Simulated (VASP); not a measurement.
# TaN in VASP: single point with PBE

Aim: the single point of TaN with PBE.

Everything below comes from runs of VASP 6.6.1. Logs are shortened: lines on timing, memory, paths and dates and some standing lists are left out, and cuts for length are marked.

### 1 The cell of the first run

The cell holds a slab with vacuum, 14 atoms: a = 2.923 Å, b = 5.226 Å, c = 24.052 Å, α = 90.00°, β = 90.00°, γ = 90.00°.

### 2 Single point, PBE

File INCAR:

```
ALGO = Normal ; DIPOL = 0.5 0.5 0.500
EDIFF = 1E-6 ; ENCUT = 520
GGA = PE ; IDIPOL = 3
ISIF = 2 ; ISMEAR = 0
LASPH = True ; LCHARG = False
LDIPOL = True ; LREAL = False
LWAVE = False ; NBANDS = 69
NELM = 60 ; PREC = Accurate
SIGMA = 0.1
```

File KPOINTS:

```
k-points
0
Gamma
  6 3 1
```

File POSCAR:

```
TaN
1.0
    2.9226469588      0.0000000000      0.0000000000
    0.0000000000      5.2258908357      0.0000000000
    0.0000000000      0.0000000000     24.0515084423
Ta N
7 7
Direct
    0.0000000000      0.5000000000      0.3118307535
    0.5000000000      0.0000000000      0.3745538357
    0.5000000000      0.5000000000      0.4372769178
    0.0000000000      0.0000000000      0.5000000000
    0.5000000000      0.5000000000      0.5627230822
    0.5000000000      0.0000000000      0.6254461643
    0.0000000000      0.5000000000      0.6881692465
    0.0000000000      0.8924947651      0.3118307535
    0.0000000000      0.3037526175      0.3856861977
    0.0000000000      0.8037526175      0.4261445558
    0.0000000000      0.3924947651      0.5000000000
    0.0000000000      0.8037526175      0.5738554442
    0.0000000000      0.3037526175      0.6143138023
    0.0000000000      0.8924947651      0.6881692465
```

Potentials or basis: VASP PAW PBE potentials, release 64 (Ta_pv, N).

Launch:

```sh
$ cat potpaw_PBE.64/Ta_pv/POTCAR potpaw_PBE.64/N/POTCAR > POTCAR
$ mpirun -np 1 vasp_std > vasp.out
```

OUTCAR:

```text
EDIFF = 1E-6
   ENCUT = 520
   GGA = PE
   ISIF = 2
   ISMEAR = 0
   LASPH = True
   LREAL = False
   NELM = 60
   PREC = Accurate

 ion  position               nearest neighbor table
   1  0.000  0.500  0.312-   9 2.05   8 2.05   3 3.35   3 3.35   2 3.35   2 3.35   2 3.35   2 3.35

   2  0.500  0.000  0.375-  10 2.17  10 2.17   9 2.17   9 2.17   8 2.17   8 2.17   3 3.02   3 3.02
                             4 3.35   4 3.35   1 3.35   1 3.35   1 3.35   1 3.35
   3  0.500  0.500  0.437-   9 2.17   9 2.17  10 2.17  10 2.17  11 2.17  11 2.17   2 3.02   2 3.02
                             5 3.02   1 3.35   1 3.35   4 3.35   4 3.35   4 3.35   4 3.35
   4  0.000  0.000  0.500-  10 2.05  12 2.05  11 2.05   6 3.35   2 3.35   2 3.35   6 3.35   3 3.35
                             5 3.35   3 3.35   3 3.35   5 3.35   5 3.35   3 3.35   5 3.35
   5  0.500  0.500  0.563-  13 2.17  13 2.17  12 2.17  12 2.17  11 2.17  11 2.17   6 3.02   6 3.02
                             3 3.02   7 3.35   7 3.35   4 3.35   4 3.35   4 3.35   4 3.35
   6  0.500  0.000  0.625-  12 2.17  12 2.17  13 2.17  13 2.17  14 2.17  14 2.17   5 3.02   5 3.02
                             4 3.35   4 3.35   7 3.35   7 3.35   7 3.35   7 3.35
   7  0.000  0.500  0.688-  13 2.05  14 2.05   5 3.35   5 3.35   6 3.35   6 3.35   6 3.35   6 3.35

   8  0.000  0.892  0.312-   1 2.05   2 2.17   2 2.17
   9  0.000  0.304  0.386-   1 2.05   3 2.17   3 2.17   2 2.17   2 2.17
  10  0.000  0.804  0.426-   4 2.05   2 2.17   2 2.17   3 2.17   3 2.17
  11  0.000  0.392  0.500-   4 2.05   3 2.17   5 2.17   3 2.17   5 2.17
  12  0.000  0.804  0.574-   4 2.05   6 2.17   6 2.17   5 2.17   5 2.17
  13  0.000  0.304  0.614-   7 2.05   5 2.17   5 2.17   6 2.17   6 2.17
  14  0.000  0.892  0.688-   7 2.05   6 2.17   6 2.17

  LATTYP: Found a simple orthorhombic cell.
 ALAT       =     2.9226469588
 B/A-ratio  =     1.7880677719
 C/A-ratio  =     8.2293581063

  Lattice vectors:

 A1 = (   2.9226469588,   0.0000000000,   0.0000000000)
 A2 = (   0.0000000000,   5.2258908357,   0.0000000000)
 A3 = (   0.0000000000,   0.0000000000,  24.0515084423)

Analysis of symmetry for initial positions (statically):
=====================================================================
 Subroutine PRICEL returns:
 Original cell was already a primitive cell.

 Routine SETGRP: Setting up the symmetry group for a
 simple orthorhombic supercell.

 Subroutine GETGRP returns: Found  4 space group operations
 (whereof  4 operations were pure point group operations)
 out of a pool of  8 trial point group operations.

The static configuration has the point symmetry C_2v.

Analysis of symmetry for dynamics (positions and initial velocities):
=====================================================================
 Subroutine PRICEL returns:
 Original cell was already a primitive cell.

 Routine SETGRP: Setting up the symmetry group for a
 simple orthorhombic supercell.

 Subroutine GETGRP returns: Found  4 space group operations
 (whereof  4 operations were pure point group operations)
 out of a pool of  8 trial point group operations.

The dynamic configuration has the point symmetry C_2v.

 Subroutine INISYM returns: Found  4 space group operations
 (whereof  4 operations are pure point group operations),
 and found     1 'primitive' translations

----------------------------------------------------------------------------------------

                                     Primitive cell

  volume of cell :     367.3491

  direct lattice vectors                    reciprocal lattice vectors
     2.922646959  0.000000000  0.000000000     0.342155592  0.000000000  0.000000000
     0.000000000  5.225890836  0.000000000     0.000000000  0.191354935  0.000000000
     0.000000000  0.000000000 24.051508442     0.000000000  0.000000000  0.041577434

  length of vectors
     2.922646959  5.225890836 24.051508442     0.342155592  0.191354935  0.041577434

  position of ions in fractional coordinates (direct lattice)
     0.000000000  0.500000000  0.311830753
     0.500000000  0.000000000  0.374553836
     0.500000000  0.500000000  0.437276918
     0.000000000  0.000000000  0.500000000
     0.500000000  0.500000000  0.562723082
     0.500000000  0.000000000  0.625446164
     0.000000000  0.500000000  0.688169247
     0.000000000  0.892494765  0.311830753
     0.000000000  0.303752618  0.385686198
[... 43 lines left out ...]

 Subroutine IBZKPT returns following result:
 ===========================================

 Found      8 irreducible k-points:

 Following reciprocal coordinates:
            Coordinates               Weight
  0.000000  0.000000  0.000000      1.000000
  0.166667  0.000000  0.000000      2.000000
  0.333333  0.000000  0.000000      2.000000
  0.500000  0.000000  0.000000      1.000000
  0.000000  0.333333  0.000000      2.000000
  0.166667  0.333333  0.000000      4.000000
  0.333333  0.333333  0.000000      4.000000
  0.500000  0.333333  0.000000      2.000000
   k-points           NKPTS =      8   k-points in BZ     NKDIM =      8   number of bands    NBANDS=     69
   number of dos      NEDOS =    301   number of ions     NIONS =     14
   total plane-waves  NPLWV = 172800
   dimension x,y,z NGX =    24 NGY =   40 NGZ =  180
   dimension x,y,z NGXF=    48 NGYF=   80 NGZF=  360
   ions per type =               7   7
   NGX,Y,Z   is equivalent  to a cutoff of  13.65, 12.72, 12.44 a.u.
   NGXF,Y,Z  is equivalent  to a cutoff of  27.30, 25.45, 24.88 a.u.
 SYSTEM =  unknown system
   PREC   = accura    normal or accurate (medium, high low for compatibility)
   ISTART =      0    job   : 0-new  1-cont  2-samecut
   ICHARG =      2    charge: 1-file 2-atom 10-const
   ISPIN  =      1    spin polarized calculation?
   LNONCOLLINEAR =      F non collinear calculations
   LSORBIT =      F    spin-orbit coupling
   LASPH  =      T    aspherical Exc in radial PAW
   ENCUT  =  520.0 eV  38.22 Ry    6.18 a.u.   5.43  9.72 44.72*2*pi/ulx,y,z
   NELM   =     60;   NELMIN=  2; NELMDL= -5     # of ELM steps
   EDIFF  = 0.1E-05   stopping-criterion for ELM
   LREAL  =      F    real-space projection
   EDIFFG = 0.1E-04   stopping-criterion for IOM
   NSW    =      0    number of steps for IOM
   IBRION =     -1    ionic relax: 0-MD 1-quasi-New 2-CG
   NFREE  =      0    steps in history (QN), initial steepest desc. (CG)
   ISIF   =      2    stress and relaxation
   ISYM   =      2    0-nonsym 1-usesym 2-fastsym
   POTIM  = 0.5000    time-step for ionic-motion
   TEBEG  =    0.0;   TEEND  =   0.0 temperature during run
   PSTRESS=    0.0 pullay stress
   NELECT =     112.0000    total number of electrons
   NUPDOWN=      -1.0000    fix difference up-down
   EMIN   =  10.00;   EMAX   =-10.00  energy-range for DOS
   EFERMI =   0.00;   METHOD = LEGACY
   ISMEAR =     0;   SIGMA  =   0.10  broadening in eV -4-tet -1-fermi 0-gaus
   EFERMI_NEDOS =   21; number of points for ismear=-14 and -15
   IALGO  =     38    algorithm
   IMIX   =      4    mixing-type and parameters
     AMIX     =   0.40;   BMIX     =  1.00
     AMIX_MAG =   1.60;   BMIX_MAG =  1.00
  volume/ion in A,a.u.               =      26.24       177.07
  Fermi-wavevector in a.u.,A,eV,Ry     =   1.101847  2.082188 16.518372  1.214066
  Thomas-Fermi vector in A             =   2.238280
   LORBIT       =      0    0 simple, 1 ext, 2 COOP (PROOUT), +10 PAW based schemes
   GGA     = PE    functional components
   LHFCALC =     F    Hartree Fock is set to
   AEXX    =    0.0000 exact exchange contribution
   IVDW    =     0    specifies the selected vdW correction
   LEPSILON=     F    determine dielectric tensor
   LRPA    =     F    only Hartree local field effects (RPA)
 non-spin polarized calculation
 Gauss-broadening in eV      SIGMA  =   0.10
  energy-cutoff  :      520.00
  volume of cell :      367.35
 maximum number of plane-waves:      9960
 NGX is ok and might be reduce to    24

 number of electron     112.0000009 magnetization

 dipolmoment           0.000000      0.000000     -0.000000 electrons x Angstroem

 Free energy of the ion-electron system (eV)
  ---------------------------------------------------
  ext. energy  EPLUGINS =         0.00000000
  ---------------------------------------------------
  free energy    TOTEN  =      -150.59927132 eV

  energy without entropy =     -150.56423871  energy(sigma->0) =     -150.58175501

 E-fermi :   1.0921     XC(G=0):  -6.5901

 val. band max:        1.0672264174   @ k =   0.5000   0.0000   0.0000
 cond. band min:       1.0931177749   @ k =   0.1667   0.0000   0.0000
 fundamental gap:      0.0258913576
 Fermi energy:         1.0921104730

 k-point     1 :       0.0000    0.0000    0.0000
  band No.  band energies     occupation
      1     -34.8217      2.00000
      2     -34.8113      2.00000
      3     -34.7548      2.00000
      4     -34.5488      2.00000
      5     -34.3544      2.00000
      6     -34.3485      2.00000
[... 557 lines left out ...]
     67       4.5137      0.00000
     68       4.5184      0.00000
 [bands above 68 left out]

------------------------ aborting loop because EDIFF is reached ----------------------------------------

 vacuum level on the upper side and lower side of the slab       (xc-potential included)        -0.165        -0.165

  FORCE on cell =-STRESS in cart. coord.  units (eV):
  Direction    XX          YY          ZZ          XY          YZ          ZX
  --------------------------------------------------------------------------------------
  -------------------------------------------------------------------------------------
  Total       -3.8231327    -14.7812104     -3.5637699      0.0000000      0.0000000      0.0000000
  in kB      -16.6744278    -64.4676101    -15.5432285      0.0000000      0.0000000      0.0000000
  external PRESSURE =     -32.2284221 kB  Pullay stress =       0.0000000 kB

 VOLUME and BASIS-vectors are now :
 -----------------------------------------------------------------------------
  energy-cutoff  :      520.00
  volume of cell :      367.35
      direct lattice vectors                 reciprocal lattice vectors
     2.922646959  0.000000000  0.000000000     0.342155592  0.000000000  0.000000000
     0.000000000  5.225890836  0.000000000     0.000000000  0.191354935  0.000000000
     0.000000000  0.000000000 24.051508442     0.000000000  0.000000000  0.041577434

 POSITION                                       TOTAL-FORCE (eV/Angst)
 -----------------------------------------------------------------------------------
      0.00000      2.61295      7.50000         0.000000      2.008951      0.313989
      1.46132      0.00000      9.00858        -0.000000     -1.139729     -1.914143
      1.46132      2.61295     10.51717         0.000000      0.243690      0.164465
      0.00000      0.00000     12.02575         0.000000     -0.149541      0.000000
      1.46132      2.61295     13.53434        -0.000000      0.243690     -0.164465
      1.46132      0.00000     15.04292         0.000000     -1.139729      1.914143
      0.00000      2.61295     16.55151         0.000000      2.008951     -0.313989
      0.00000      4.66408      7.50000         0.000000     -1.463936      1.357931
      0.00000      1.58738      9.27633        -0.000000      0.560443     -0.443072
      0.00000      4.20032     10.24942         0.000000     -0.070742      0.502103
      0.00000      2.05113     12.02575         0.000000     -0.127815      0.000000
      0.00000      4.20032     13.80209         0.000000     -0.070742     -0.502103
      0.00000      1.58738     14.77517        -0.000000      0.560443      0.443072
      0.00000      4.66408     16.55151         0.000000     -1.463936     -1.357931
 -----------------------------------------------------------------------------------
    total drift:                                0.000000      0.001219     -0.000001

  FREE ENERGIE OF THE ION-ELECTRON SYSTEM (eV)
  ---------------------------------------------------
  free  energy   TOTEN  =      -150.5992713221 eV

  energy  without entropy=     -150.5642387075  energy(sigma->0) =     -150.58175501

 vacuum level on the upper side and lower side of the slab         5.002         5.002
```

Run time: 3.7 min. Hardware: 1 thread of Intel Xeon 6975P-C (Granite Rapids), shared host; peak memory 0.49 GiB.

Results:

```
Free energy            : -150.5993 eV
Largest force          : 2.228 eV/Å
Band gap on the k mesh : zero (bands 56 and 57 overlap by 0.12 eV)
```

Forces in eV/Å, atoms in the order of the input:
```
Ta   0.000  2.009  0.314
Ta   0.000 -1.140 -1.914
Ta   0.000  0.244  0.164
Ta   0.000 -0.150  0.000
Ta   0.000  0.244 -0.164
Ta   0.000 -1.140  1.914
Ta   0.000  2.009 -0.314
N    0.000 -1.464  1.358
N    0.000  0.560 -0.443
N    0.000 -0.071  0.502
N    0.000 -0.128  0.000
N    0.000 -0.071 -0.502
N    0.000  0.560  0.443
N    0.000 -1.464 -1.358
```

Levels at points of the mesh, in eV from the Fermi level:
| k point | band 53 | band 54 | band 55 | band 56 | band 57 | band 58 | band 59 | band 60 |
| --- | --- | --- | --- | --- | --- | --- | --- | --- |
| (0.00, 0.00, 0.00) | -1.80 | -1.70 | -1.01 | -0.13 | -0.11 | 0.04 | 0.22 | 0.50 |
| (0.50, 0.00, 0.00) | -1.37 | -1.27 | -0.57 | -0.02 | 0.89 | 1.13 | 1.16 | 1.61 |

Caveat: the k points lie up to 0.40 Å⁻¹ apart; spin-orbit coupling is left out, which moves the levels of the heavy elements.

The gap in the log of VASP goes by the Fermi energy; the results here count the filled bands.